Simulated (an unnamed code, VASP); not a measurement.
**One calculation of Hf4H3, two programs**

```
CELL_PARAMETERS angstrom
4.59735 0.00000 0.00000
0.00000 4.59735 0.00000
0.00000 0.00000 4.68955
ATOMIC_POSITIONS crystal
Hf 0.25614 0.25614 0.26073
Hf 0.74386 0.74386 0.26073
Hf 0.74386 0.25614 0.73927
Hf 0.25614 0.74386 0.73927
H 0.00000 0.00000 0.00000
H 0.00000 0.00000 0.50000
H 0.50000 0.50000 0.00000
```

Alike in both runs: task single point; functional r2SCAN; k mesh 8 × 8 × 8; occupations gaussian, width 0.1 eV; no spin polarisation.

|  | VASP | unnamed code |
| --- | --- | --- |
| version | VASP 6.6.1 | unnamed code |
| potentials or method | VASP PAW PBE potentials, release 64 (Hf_pv, H) | scalar-relativistic, plane waves, PAW |
| plane-wave cutoff (eV) | 520 | 500 |
| valence electrons in the cell | 43 | 107 |

VASP gave:

```
gap on the k mesh at the Fermi level (eV)                     : none
pressure (GPa)                                                : -2.3
traceless stress, the component that is largest in VASP (GPa) : -0.09
rms of the force components (eV/Å)                            : 0.018
```

Q: Which values does the unnamed code return?

A: gap on the k mesh at the Fermi level (eV): none; pressure (GPa): -1.5; traceless stress, the component that is largest in VASP (GPa): -0.07; rms of the force components (eV/Å): 0.020.

VASP's potentials were made for PBE, not for r2SCAN. Atom by atom the forces differ by 0.002 eV/Å (rms over components). A gap of «none» marks a metal or a gap that the smearing closes. VASP's potentials hold 43 valence electrons a cell and the unnamed code's 107, so a difference there can come from the potentials and not from the codes.

Neither program's run includes spin-orbit coupling.

How long it took:

- unnamed code: 7.0 min of wall time on 1 thread of an AMD EPYC 7R43 (Zen 3), started by `dft run input.yaml --threads 1 --pin off --max-ram 2560MiB --backend cpu --events-out ev --progress --plain --runs-dir out`.

Each run was timed once on a shared host, so it is rough. A time includes anything else that the run computed. The unnamed code was a development build.
